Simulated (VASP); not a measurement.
# BaZrO3 (Pm-3m) in VASP: a series of runs, part 2 of 2

VASP 6.6.1.

## 3. Single point, PBEsol

This run uses another cell than the first one, of 14.61 Å³/atom.

Input file INCAR:

```
SYSTEM = BaZrO3
PREC = Accurate ; ENCUT = 1340
EDIFF = 1E-6 ; ISMEAR = -1
SIGMA = 0.02 ; LREAL = .FALSE.
LASPH = .TRUE. ; NELM = 120
ALGO = Normal ; ISIF = 2
LWAVE = .FALSE. ; LCHARG = .TRUE.
GGA = PS ; LELF = .TRUE.
LVHAR = .TRUE. ; NBANDS = 28
GGA_COMPAT = .FALSE.
```

Input file KPOINTS:

```
regular mesh
0
G
  6 6 6
  0 0 0
```

Input file POSCAR:

```
BaZrO3
1.0
    4.1806653098      0.0000000000      0.0000000000
    0.0000000000      4.1806653098      0.0000000000
    0.0000000000      0.0000000000      4.1806653098
Ba Zr O
1 1 3
Direct
    0.0000000000      0.0000000000      0.0000000000
    0.5000000000      0.5000000000      0.5000000000
    0.5000000000      0.5000000000      0.0000000000
    0.5000000000      0.0000000000      0.5000000000
    0.0000000000      0.5000000000      0.5000000000
```

Potentials or basis: VASP PAW PBE potentials, release 64 (Ba_sv, Zr_sv, O_h).

Launch:

```bash
$ cat potpaw_PBE.64/Ba_sv/POTCAR potpaw_PBE.64/Zr_sv/POTCAR potpaw_PBE.64/O_h/POTCAR > POTCAR
$ mpirun -np 1 vasp_std > vasp.out
```

OUTCAR:

```text
SYSTEM = BaZrO3
   PREC = Accurate
   ENCUT = 1340
   EDIFF = 1E-6
   ISMEAR = -1
   LREAL = .FALSE.
   LASPH = .TRUE.
   NELM = 120
   ISIF = 2
   GGA = PS

 ion  position               nearest neighbor table
   1  0.000  0.000  0.000-   3 2.96   4 2.96   5 2.96   4 2.96   5 2.96   3 2.96   5 2.96   5 2.96
                             3 2.96   4 2.96   4 2.96   3 2.96   2 3.62   2 3.62   2 3.62   2 3.62
   2  0.500  0.500  0.500-   3 2.09   4 2.09   5 2.09   3 2.09   4 2.09   5 2.09   1 3.62   1 3.62
                             1 3.62   1 3.62   1 3.62   1 3.62   1 3.62   1 3.62
   3  0.500  0.500  0.000-   2 2.09   2 2.09   1 2.96   1 2.96   1 2.96   1 2.96
   4  0.500  0.000  0.500-   2 2.09   2 2.09   1 2.96   1 2.96   1 2.96   1 2.96
   5  0.000  0.500  0.500-   2 2.09   2 2.09   1 2.96   1 2.96   1 2.96   1 2.96

  LATTYP: Found a simple cubic cell.
 ALAT       =     4.1806653098

  Lattice vectors:

 A1 = (   4.1806653098,   0.0000000000,   0.0000000000)
 A2 = (   0.0000000000,   4.1806653098,   0.0000000000)
 A3 = (   0.0000000000,   0.0000000000,   4.1806653098)

Analysis of symmetry for initial positions (statically):
=====================================================================
 Subroutine PRICEL returns:
 Original cell was already a primitive cell.

 Routine SETGRP: Setting up the symmetry group for a
 simple cubic supercell.

 Subroutine GETGRP returns: Found 48 space group operations
 (whereof 48 operations were pure point group operations)
 out of a pool of 48 trial point group operations.

The static configuration has the point symmetry O_h .

Analysis of symmetry for dynamics (positions and initial velocities):
=====================================================================
 Subroutine PRICEL returns:
 Original cell was already a primitive cell.

 Routine SETGRP: Setting up the symmetry group for a
 simple cubic supercell.

 Subroutine GETGRP returns: Found 48 space group operations
 (whereof 48 operations were pure point group operations)
 out of a pool of 48 trial point group operations.

The dynamic configuration has the point symmetry O_h .

 Subroutine INISYM returns: Found 48 space group operations
 (whereof 48 operations are pure point group operations),
 and found     1 'primitive' translations

----------------------------------------------------------------------------------------

                                     Primitive cell

  volume of cell :      73.0695

  direct lattice vectors                    reciprocal lattice vectors
     4.180665310  0.000000000  0.000000000     0.239196378  0.000000000  0.000000000
     0.000000000  4.180665310  0.000000000     0.000000000  0.239196378  0.000000000
     0.000000000  0.000000000  4.180665310     0.000000000  0.000000000  0.239196378

  length of vectors
     4.180665310  4.180665310  4.180665310     0.239196378  0.239196378  0.239196378

  position of ions in fractional coordinates (direct lattice)
     0.000000000  0.000000000  0.000000000
     0.500000000  0.500000000  0.500000000
     0.500000000  0.500000000  0.000000000
     0.500000000  0.000000000  0.500000000
     0.000000000  0.500000000  0.500000000

  ion indices of the primitive-cell ions
   primitive index   ion index
                 1           1
[... 28 lines left out ...]

 Found     20 irreducible k-points:

 Following reciprocal coordinates:
            Coordinates               Weight
  0.000000  0.000000  0.000000      1.000000
  0.166667  0.000000  0.000000      6.000000
  0.333333  0.000000  0.000000      6.000000
  0.500000  0.000000  0.000000      3.000000
  0.166667  0.166667  0.000000     12.000000
  0.333333  0.166667  0.000000     24.000000
[... 12 lines left out ...]
  0.500000  0.500000  0.333333      6.000000
  0.500000  0.500000  0.500000      1.000000
   k-points           NKPTS =     20   k-points in BZ     NKDIM =     20   number of bands    NBANDS=     28
   number of dos      NEDOS =    301   number of ions     NIONS =      5
   total plane-waves  NPLWV = 125000
   dimension x,y,z NGX =    50 NGY =   50 NGZ =   50
   dimension x,y,z NGXF=   100 NGYF=  100 NGZF=  100
   ions per type =               1   1   3
   NGX,Y,Z   is equivalent  to a cutoff of  19.88, 19.88, 19.88 a.u.
   NGXF,Y,Z  is equivalent  to a cutoff of  39.77, 39.77, 39.77 a.u.
 SYSTEM =  BaZrO3
   PREC   = accura    normal or accurate (medium, high low for compatibility)
   ISTART =      0    job   : 0-new  1-cont  2-samecut
   ICHARG =      2    charge: 1-file 2-atom 10-const
   ISPIN  =      1    spin polarized calculation?
   LNONCOLLINEAR =      F non collinear calculations
   LSORBIT =      F    spin-orbit coupling
   LASPH  =      T    aspherical Exc in radial PAW
   ENCUT  = 1340.0 eV  98.49 Ry    9.92 a.u.  12.48 12.48 12.48*2*pi/ulx,y,z
   NELM   =    120;   NELMIN=  2; NELMDL= -5     # of ELM steps
   EDIFF  = 0.1E-05   stopping-criterion for ELM
   LREAL  =      F    real-space projection
   EDIFFG = 0.1E-04   stopping-criterion for IOM
   NSW    =      0    number of steps for IOM
   IBRION =     -1    ionic relax: 0-MD 1-quasi-New 2-CG
   NFREE  =      0    steps in history (QN), initial steepest desc. (CG)
   ISIF   =      2    stress and relaxation
   ISYM   =      2    0-nonsym 1-usesym 2-fastsym
   POTIM  = 0.5000    time-step for ionic-motion
   TEBEG  =    0.0;   TEEND  =   0.0 temperature during run
   PSTRESS=    0.0 pullay stress
   NELECT =      40.0000    total number of electrons
   NUPDOWN=      -1.0000    fix difference up-down
   EMIN   =  10.00;   EMAX   =-10.00  energy-range for DOS
   EFERMI =   0.00;   METHOD = LEGACY
   ISMEAR =    -1;   SIGMA  =   0.02  broadening in eV -4-tet -1-fermi 0-gaus
   EFERMI_NEDOS =   21; number of points for ismear=-14 and -15
   IALGO  =     38    algorithm
   IMIX   =      4    mixing-type and parameters
     AMIX     =   0.40;   BMIX     =  1.00
     AMIX_MAG =   1.60;   BMIX_MAG =  1.00
  volume/ion in A,a.u.               =      14.61        98.62
  Fermi-wavevector in a.u.,A,eV,Ry     =   1.339212  2.530744 24.401907  1.793490
  Thomas-Fermi vector in A             =   2.467622
   LORBIT       =      0    0 simple, 1 ext, 2 COOP (PROOUT), +10 PAW based schemes
   GGA     = PS    functional components
   LHFCALC =     F    Hartree Fock is set to
   AEXX    =    0.0000 exact exchange contribution
   IVDW    =     0    specifies the selected vdW correction
   LEPSILON=     F    determine dielectric tensor
   LRPA    =     F    only Hartree local field effects (RPA)
 non-spin polarized calculation
  energy-cutoff  :     1340.00
  volume of cell :       73.07
 maximum number of plane-waves:      8217
 NGX is ok and might be reduce to    50
   NGX = 25   NGY = 25   NGZ = 25

 number of electron      40.0000000 magnetization

 Free energy of the ion-electron system (eV)
  ---------------------------------------------------
  ext. energy  EPLUGINS =         0.00000000
  ---------------------------------------------------
  free energy    TOTEN  =       -43.64171636 eV

  energy without entropy =      -43.64171636  energy(sigma->0) =      -43.64171636

 E-fermi :   4.4592     XC(G=0): -11.0643

 val. band max:        4.0010903451   @ k =   0.5000   0.5000   0.5000
 cond. band min:       7.1284134464   @ k =   0.0000   0.0000   0.0000
 fundamental gap:      3.1273231014
 Fermi energy:         4.4591575953

 k-point     1 :       0.0000    0.0000    0.0000
  band No.  band energies     occupation
      1     -42.8229      2.00000
      2     -21.2136      2.00000
      3     -21.0441      2.00000
      4     -21.0441      2.00000
      5     -21.0441      2.00000
      6     -12.2968      2.00000
[... 609 lines left out ...]
     27      13.2199      0.00000
     28      13.2199      0.00000

------------------------ aborting loop because EDIFF is reached ----------------------------------------

  FORCE on cell =-STRESS in cart. coord.  units (eV):
  Direction    XX          YY          ZZ          XY          YZ          ZX
  --------------------------------------------------------------------------------------
  -------------------------------------------------------------------------------------
  Total        0.4771629      0.4771629      0.4771629      0.0000000      0.0000000     -0.0000000
  in kB       10.4626344     10.4626344     10.4626344      0.0000000      0.0000000     -0.0000000
  external PRESSURE =      10.4626344 kB  Pullay stress =       0.0000000 kB

 VOLUME and BASIS-vectors are now :
 -----------------------------------------------------------------------------
  energy-cutoff  :     1340.00
  volume of cell :       73.07
      direct lattice vectors                 reciprocal lattice vectors
     4.180665310  0.000000000  0.000000000     0.239196378  0.000000000  0.000000000
     0.000000000  4.180665310  0.000000000     0.000000000  0.239196378  0.000000000
     0.000000000  0.000000000  4.180665310     0.000000000  0.000000000  0.239196378

 POSITION                                       TOTAL-FORCE (eV/Angst)
 -----------------------------------------------------------------------------------
      0.00000      0.00000      0.00000         0.000000      0.000000      0.000000
      2.09033      2.09033      2.09033         0.000000      0.000000      0.000000
      2.09033      2.09033      0.00000         0.000000      0.000000      0.000000
      2.09033      0.00000      2.09033         0.000000      0.000000      0.000000
      0.00000      2.09033      2.09033         0.000000      0.000000      0.000000
 -----------------------------------------------------------------------------------
    total drift:                                0.000000     -0.000000      0.000000

  FREE ENERGIE OF THE ION-ELECTRON SYSTEM (eV)
  ---------------------------------------------------
  free  energy   TOTEN  =       -43.6417163569 eV

  energy  without entropy=      -43.6417163569  energy(sigma->0) =      -43.64171636
```

Run time: 1.8 min. Hardware: 1 thread of Intel Xeon Platinum 8488C (Sapphire Rapids), shared host; peak memory 0.45 GiB.

Results:

* Free energy: -43.6417 eV
* Pressure: 1.0 GPa
* Band gap on the k mesh: 3.13 eV (least direct gap 3.34 eV)

Caveat: the PAW data sets were made with another functional, which shifts forces and pressure a little; spin-orbit coupling is left out, which moves the levels of the heavy elements. A k mesh can miss the band edges.
